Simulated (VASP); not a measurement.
# Si5MoO12 (P1) in VASP: single point with PBEsol+U

Aim: the single point of Si5MoO12 with PBEsol+U.

All numbers are computed with VASP 6.6.1; they aren't measurements. Logs are shortened: lines on timing, memory, paths and dates and some standing lists are left out, and cuts for length are marked.

## Step 1: The cell of the first run

The typed cell holds 18 atoms: a = 9.833 Å, b = 4.916 Å, c = 5.408 Å, α = 90.00°, β = 90.00°, γ = 120.00°.

## Step 2: Single point, PBEsol+U, collinear spin

File INCAR:

```
SYSTEM = Si5MoO12
ALGO = Normal
EDIFF = 1E-6
ENCUT = 600
GGA = PS
GGA_COMPAT = .FALSE.
ISIF = 2
ISMEAR = 0
ISPIN = 2
KPAR = 4
LASPH = .TRUE.
LCHARG = .FALSE.
LDAU = .TRUE.
LDAUJ = 0 0 0
LDAUL = 2 -1 -1
LDAUPRINT = 1
LDAUTYPE = 2
LDAUU = 2 0 0
LMAXMIX = 4
LORBIT = 11
LREAL = .FALSE.
LWAVE = .FALSE.
MAGMOM = 2 0 0 0 0 0 0 0 0 0 0 0 0 0 0 0 0 0
NBANDS = 72
NELM = 200
PREC = Accurate
SIGMA = 0.05
```

File KPOINTS:

```
k-points
0
G
  4 4 3
  0 0 0
```

File POSCAR:

```
Si5MoO12
1.0
    9.8327200000      0.0000000000      0.0000000000
   -2.4581800000      4.2576927000      0.0000000000
    0.0000000000      0.0000000000      5.4084000000
Mo Si O
1 5 12
Direct
    0.2182857066      0.0024787408      0.6746196537
    0.7319540113     -0.0183743359      0.6542258822
   -0.0116906410      0.4457218152      0.3222718925
    0.5069753926      0.4545009667      0.3260442856
    0.2728725608      0.5713071712      0.0358659425
    0.7711842541      0.5228402093     -0.0237826015
    0.2060582286      0.3596216508      0.7864532452
    0.7003198814      0.2502415424      0.7667886417
    0.3792879006      0.1165224912      0.4392373677
    0.8497829547      0.1090991347      0.4181674569
    0.4348959963      0.5915909285      0.1236667869
    0.9359269620      0.5605519029      0.0757009019
    0.1423104838      0.4164160728      0.2578996159
    0.6481447050      0.4212280050      0.2038077174
    0.0235735420      0.7027546328      0.5384505652
    0.5670476892      0.6949948376      0.5591969526
    0.2980844524      0.9155794834      0.9676408349
    0.8058638706      0.8572859621      0.8646672053
```

Potentials or basis: VASP PAW PBE potentials, release 64 (Mo_sv, Si, O).

Launch:

```sh
$ cat potpaw_PBE.64/Mo_sv/POTCAR potpaw_PBE.64/Si/POTCAR potpaw_PBE.64/O/POTCAR > POTCAR
$ mpirun -np 4 vasp_std > vasp.out
```

OUTCAR:

```text
SYSTEM = Si5MoO12
   EDIFF = 1E-6
   ENCUT = 600
   GGA = PS
   ISIF = 2
   ISMEAR = 0
   ISPIN = 2
   LASPH = .TRUE.
   LORBIT = 11
   LREAL = .FALSE.
   NELM = 200
   PREC = Accurate

 ion  position               nearest neighbor table
   1  0.218  0.002  0.675-   9 1.89  15 1.89  17 1.91   7 1.92   5 3.12   3 3.17   4 3.20   5 3.23

   2  0.732  0.982  0.654-  16 1.61   8 1.62  10 1.62  18 1.63   4 3.00   3 3.01   6 3.02   6 3.04

   3  0.988  0.446  0.322-  10 1.62  15 1.63  13 1.63  12 1.63   5 2.98   6 3.00   2 3.01   1 3.17
[... 7 lines left out ...]
   7  0.206  0.360  0.786-   5 1.63   1 1.92
   8  0.700  0.250  0.767-   2 1.62   6 1.62
   9  0.379  0.117  0.439-   4 1.62   1 1.89
  10  0.850  0.109  0.418-   3 1.62   2 1.62
  11  0.435  0.592  0.124-   5 1.62   4 1.62
  12  0.936  0.561  0.076-   6 1.63   3 1.63
  13  0.142  0.416  0.258-   3 1.63   5 1.64
  14  0.648  0.421  0.204-   4 1.62   6 1.62
  15  0.024  0.703  0.538-   3 1.63   1 1.89
  16  0.567  0.695  0.559-   2 1.61   4 1.62
  17  0.298  0.916  0.968-   5 1.63   1 1.91
  18  0.806  0.857  0.865-   6 1.62   2 1.63

  Warning from LATTYP: Monoclinic adjustment (A1->A3, A2->A1, A3->A2)!
  LATTYP: Found a simple orthorhombic cell.
 ALAT       =     4.9163600397
 B/A-ratio  =     1.1000821657
 C/A-ratio  =     1.7320507982

  Lattice vectors:

 A1 = (  -2.4581800000,   4.2576927000,   0.0000000000)
 A2 = (   0.0000000000,   0.0000000000,   5.4084000000)
 A3 = (   7.3745400000,   4.2576927000,   0.0000000000)

Analysis of symmetry for initial positions (statically):
=====================================================================
 Subroutine PRICEL returns:
 Original cell was already a primitive cell.

 Routine SETGRP: Setting up the symmetry group for a
 simple orthorhombic supercell.

 Subroutine GETGRP returns: Found  1 space group operations
 (whereof  1 operations were pure point group operations)
 out of a pool of  8 trial point group operations.

The static configuration has the point symmetry C_1 .

Analysis of symmetry for dynamics (positions and initial velocities):
=====================================================================
 Subroutine PRICEL returns:
 Original cell was already a primitive cell.

 Routine SETGRP: Setting up the symmetry group for a
 simple orthorhombic supercell.

 Subroutine GETGRP returns: Found  1 space group operations
 (whereof  1 operations were pure point group operations)
 out of a pool of  8 trial point group operations.

The dynamic configuration has the point symmetry C_1 .

Analysis of structural, dynamic, and magnetic symmetry:
=====================================================================
 Subroutine PRICEL returns:
 Original cell was already a primitive cell.

 Routine SETGRP: Setting up the symmetry group for a
 simple orthorhombic supercell.

 Subroutine GETGRP returns: Found  1 space group operations
 (whereof  1 operations were pure point group operations)
 out of a pool of  8 trial point group operations.

The overall configuration has the point symmetry C_1 .

 Subroutine INISYM returns: Found  1 space group operations
 (whereof  1 operations are pure point group operations),
 and found     1 'primitive' translations

----------------------------------------------------------------------------------------

                                     Primitive cell

  volume of cell :     226.4210

  direct lattice vectors                    reciprocal lattice vectors
     9.832720000  0.000000000  0.000000000     0.101701259  0.058717248  0.000000000
    -2.458180000  4.257692700  0.000000000     0.000000000  0.234868994  0.000000000
     0.000000000  0.000000000  5.408400000     0.000000000  0.000000000  0.184897567

  length of vectors
     9.832720000  4.916360040  5.408400000     0.117434498  0.234868994  0.184897567

  position of ions in fractional coordinates (direct lattice)
     0.218285707  0.002478741  0.674619654
     0.731954011  0.981625664  0.654225882
     0.988309359  0.445721815  0.322271892
     0.506975393  0.454500967  0.326044286
     0.272872561  0.571307171  0.035865943
     0.771184254  0.522840209  0.976217398
[... 10 lines left out ...]
     0.298084452  0.915579483  0.967640835
     0.805863871  0.857285962  0.864667205

[... 97 lines left out ...]
   NFREE  =      0    steps in history (QN), initial steepest desc. (CG)
   ISIF   =      2    stress and relaxation
   ISYM   =      2    0-nonsym 1-usesym 2-fastsym
   POTIM  = 0.5000    time-step for ionic-motion
   TEBEG  =    0.0;   TEEND  =   0.0 temperature during run
   PSTRESS=    0.0 pullay stress
   NELECT =     106.0000    total number of electrons
   NUPDOWN=      -1.0000    fix difference up-down
   EMIN   =  10.00;   EMAX   =-10.00  energy-range for DOS
   EFERMI =   0.00;   METHOD = LEGACY
   ISMEAR =     0;   SIGMA  =   0.05  broadening in eV -4-tet -1-fermi 0-gaus
   EFERMI_NEDOS =   21; number of points for ismear=-14 and -15
   IALGO  =     38    algorithm
   IMIX   =      4    mixing-type and parameters
     AMIX     =   0.40;   BMIX     =  1.00
     AMIX_MAG =   1.60;   BMIX_MAG =  1.00
  volume/ion in A,a.u.               =      12.58        84.89
  Fermi-wavevector in a.u.,A,eV,Ry     =   1.271173  2.402168 21.985379  1.615880
  Thomas-Fermi vector in A             =   2.404120
   LORBIT       =     11    0 simple, 1 ext, 2 COOP (PROOUT), +10 PAW based schemes
 LDA+U is selected, type is set to LDAUTYPE =  2
   angular momentum for each species LDAUL =     2   -1   -1
   U (eV)           for each species LDAUU =   2.0  0.0  0.0
   J (eV)           for each species LDAUJ =   0.0  0.0  0.0
   GGA     = PS    functional components
   LHFCALC =     F    Hartree Fock is set to
   AEXX    =    0.0000 exact exchange contribution
   IVDW    =     0    specifies the selected vdW correction
   LEPSILON=     F    determine dielectric tensor
   LRPA    =     F    only Hartree local field effects (RPA)
 spin polarized calculation
 Gauss-broadening in eV      SIGMA  =   0.05
  energy-cutoff  :      600.00
  volume of cell :      226.42
 maximum number of plane-waves:      7574
 NGX is ok and might be reduce to    80

atom =   1  type =  1  l = 2

 onsite density matrix

spin component  1

  0.3270  0.0037  0.0671 -0.0148 -0.0986
  0.0037  0.6143  0.2359 -0.0513  0.1568
  0.0671  0.2359  0.6769 -0.0784 -0.1233
 -0.0148 -0.0513 -0.0784  0.3493  0.0227
 -0.0986  0.1568 -0.1233  0.0227  0.8027

spin component  2

  0.2629 -0.0025 -0.0155  0.0047  0.0187
 -0.0025  0.2218 -0.0589  0.0182 -0.0469
 -0.0155 -0.0589  0.1927  0.0212  0.0254
  0.0047  0.0182  0.0212  0.2978 -0.0031
  0.0187 -0.0469  0.0254 -0.0031  0.1728

 occupancies and eigenvectors

  o =  0.1369  v =  0.0000  0.0000  0.0000  0.0000  0.0000  0.0188  0.6737  0.5596 -0.1414  0.4611      0.0000  0.0000  0.0000  0.0000  0.0000  0.0000  0.0000  0.0000  0.0000  0.0000
  o =  0.1486  v =  0.0000  0.0000  0.0000  0.0000  0.0000 -0.2112 -0.0123 -0.5880  0.1077  0.7733      0.0000  0.0000  0.0000  0.0000  0.0000  0.0000  0.0000  0.0000  0.0000  0.0000
  o =  0.2681  v =  0.0000  0.0000  0.0000  0.0000  0.0000  0.9748  0.0137 -0.1710 -0.0258  0.1400      0.0000  0.0000  0.0000  0.0000  0.0000  0.0000  0.0000  0.0000  0.0000  0.0000
  o =  0.2907  v =  0.0000  0.0000  0.0000  0.0000  0.0000 -0.0568  0.6879 -0.5584 -0.2335 -0.3966      0.0000  0.0000  0.0000  0.0000  0.0000  0.0000  0.0000  0.0000  0.0000  0.0000
  o =  0.3022  v = -0.9792  0.0088  0.1060 -0.0415 -0.1676  0.0000  0.0000  0.0000  0.0000  0.0000      0.0000  0.0000  0.0000  0.0000  0.0000  0.0000  0.0000  0.0000  0.0000  0.0000
  o =  0.3036  v =  0.0000  0.0000  0.0000  0.0000  0.0000 -0.0390 -0.2695 -0.0080 -0.9556  0.1120      0.0000  0.0000  0.0000  0.0000  0.0000  0.0000  0.0000  0.0000  0.0000  0.0000
  o =  0.3239  v =  0.0115  0.6409 -0.6176 -0.2884 -0.3528  0.0000  0.0000  0.0000  0.0000  0.0000      0.0000  0.0000  0.0000  0.0000  0.0000  0.0000  0.0000  0.0000  0.0000  0.0000
  o =  0.3331  v = -0.0146  0.2957 -0.0423  0.9410 -0.1584  0.0000  0.0000  0.0000  0.0000  0.0000      0.0000  0.0000  0.0000  0.0000  0.0000  0.0000  0.0000  0.0000  0.0000  0.0000
  o =  0.9007  v =  0.0385 -0.6896 -0.4402  0.1025 -0.5646  0.0000  0.0000  0.0000  0.0000  0.0000      0.0000  0.0000  0.0000  0.0000  0.0000  0.0000  0.0000  0.0000  0.0000  0.0000
  o =  0.9104  v = -0.1982 -0.1618 -0.6417  0.1384  0.7096  0.0000  0.0000  0.0000  0.0000  0.0000      0.0000  0.0000  0.0000  0.0000  0.0000  0.0000  0.0000  0.0000  0.0000  0.0000

 number of electron     106.0000003 magnetization       2.0000486

 Free energy of the ion-electron system (eV)
  ---------------------------------------------------
  ext. energy  EPLUGINS =         0.00000000
  ---------------------------------------------------
  free energy    TOTEN  =      -146.94711783 eV

  energy without entropy =     -146.94711783  energy(sigma->0) =     -146.94711783

 E-fermi :   4.5919     XC(G=0):  -9.7668

 val. band max:        4.3471377546   @ k =   0.5000  -0.0000   0.3333
 cond. band min:       6.2248194100   @ k =   0.0000   0.5000   0.3333
 fundamental gap:      1.8776816554
 Fermi energy:         4.5918913473

 spin component 1

 k-point     1 :       0.0000    0.0000    0.0000
  band No.  band energies     occupation
      1     -58.3027      1.00000
      2     -32.6696      1.00000
      3     -32.5914      1.00000
      4     -32.5095      1.00000
      5     -17.8190      1.00000
      6     -16.9970      1.00000
[... 3257 lines left out ...]
     64      11.3071      0.00000
     65      11.4121      0.00000

 [... further k-points ...]

 [bands above 65 left out]

------------------------ aborting loop because EDIFF is reached ----------------------------------------

  FORCE on cell =-STRESS in cart. coord.  units (eV):
  Direction    XX          YY          ZZ          XY          YZ          ZX
  --------------------------------------------------------------------------------------
  -------------------------------------------------------------------------------------
  Total        2.3942567      4.7517447      6.4187006      2.1274087      0.9751948      0.8928323
  in kB       16.9419932     33.6238079     45.4193499     15.0537508      6.9005733      6.3177682
  external PRESSURE =      31.9950503 kB  Pullay stress =       0.0000000 kB

 VOLUME and BASIS-vectors are now :
 -----------------------------------------------------------------------------
  energy-cutoff  :      600.00
  volume of cell :      226.42
      direct lattice vectors                 reciprocal lattice vectors
     9.832720000  0.000000000  0.000000000     0.101701259  0.058717248  0.000000000
    -2.458180000  4.257692700  0.000000000     0.000000000  0.234868994  0.000000000
     0.000000000  0.000000000  5.408400000     0.000000000  0.000000000  0.184897567

 POSITION                                       TOTAL-FORCE (eV/Angst)
 -----------------------------------------------------------------------------------
      2.14025      0.01055      3.64861        -0.016178      0.001888      0.028259
      4.78409      4.17946      3.53832        -0.015226      0.006075      0.009355
      8.62210      1.89775      1.74298         0.005009     -0.027839     -0.022161
      3.86770      1.93513      1.76338         0.031590      0.008053     -0.024503
      1.27870      2.43245      0.19398         0.037307      0.016970      0.045763
      6.29760      2.22609      5.27977         0.002124      0.014527      0.001265
[... 10 lines left out ...]
      0.68032      3.89826      5.23339         0.058906      0.045839      0.126838
      5.81647      3.65006      4.67647         0.005378      0.025288      0.008770
 -----------------------------------------------------------------------------------
    total drift:                                0.000245     -0.000264     -0.000110

  FREE ENERGIE OF THE ION-ELECTRON SYSTEM (eV)
  ---------------------------------------------------
  free  energy   TOTEN  =      -146.9471178302 eV

  energy  without entropy=     -146.9471178302  energy(sigma->0) =     -146.94711783

 total charge

# of ion       s       p       d       tot
------------------------------------------
    1        2.326   6.222   3.861  12.409
    2        0.653   1.008   0.000   1.661
    3        0.658   1.007   0.000   1.665
    4        0.654   1.005   0.000   1.659
    5        0.661   1.005   0.000   1.666
    6        0.650   1.000   0.000   1.651
[... 10 lines left out ...]
   17        1.558   3.561   0.000   5.119
   18        1.544   3.675   0.000   5.219
--------------------------------------------------
tot         24.184  54.906   3.861  82.951

 magnetization (x)

# of ion       s       p       d       tot
------------------------------------------
    1        0.016   0.010   1.615   1.641
    2        0.000   0.000   0.000   0.000
    3        0.002   0.003   0.000   0.005
    4        0.003   0.004   0.000   0.007
    5        0.006   0.008   0.000   0.014
    6        0.000   0.000   0.000   0.000
[... 10 lines left out ...]
   17        0.000   0.042   0.000   0.043
   18        0.000  -0.000   0.000  -0.000
--------------------------------------------------
tot          0.028   0.191   1.615   1.835
```

It took 7.1 min on 4 MPI ranks of Intel Xeon Platinum 8259CL at 2.50GHz (Skylake/Cascade Lake), shared host; peak memory 0.98 GiB.

Results:

```
Free energy                                           : -146.9471 eV
Pressure                                              : 3.2 GPa
Largest force                                         : 0.176 eV/Å
Band gap on the k mesh                                : 1.88 eV (least direct gap 1.93 eV)
Net moment                                            : 2.00 μB per cell
Site moments                                          : Mo +1.64; Si +0.00, +0.01 (each value once); O +0.04, +0.00, -0.00, +0.03 (each value once) μB
Valence electrons inside the program's atomic spheres : Mo 12.41; Si 1.66, 1.67, 1.65 (each value once); O 5.12, 5.22, 5.13, 5.21, 5.20, 5.23 (each value once)
```

Forces in eV/Å, atoms in the order of the input:
```
Mo  -0.016  0.002  0.028
Si  -0.015  0.006  0.009
Si   0.005 -0.028 -0.022
Si   0.032  0.008 -0.025
Si   0.037  0.017  0.046
Si   0.002  0.015  0.001
O   -0.104  0.076 -0.010
O   -0.018  0.007 -0.014
O    0.094 -0.030 -0.095
O    0.002 -0.027 -0.020
O    0.009  0.008 -0.010
O    0.028  0.013 -0.020
O    0.033 -0.021  0.017
O    0.013 -0.007  0.009
O   -0.142 -0.093 -0.047
O   -0.024 -0.018  0.015
O    0.059  0.046  0.127
O    0.005  0.025  0.009
```

Eigenvalues of the final occupation matrices:
| site | spin | trace | eigenvalues |
| --- | --- | --- | --- |
| site 1 d | 1 | 2.77 | 0.30 0.32 0.33 0.90 0.91 |
| site 1 d | 2 | 1.15 | 0.14 0.15 0.27 0.29 0.30 |

Caveat: the cell stands under pressure; the PAW data sets were made with another functional, which shifts forces and pressure a little.
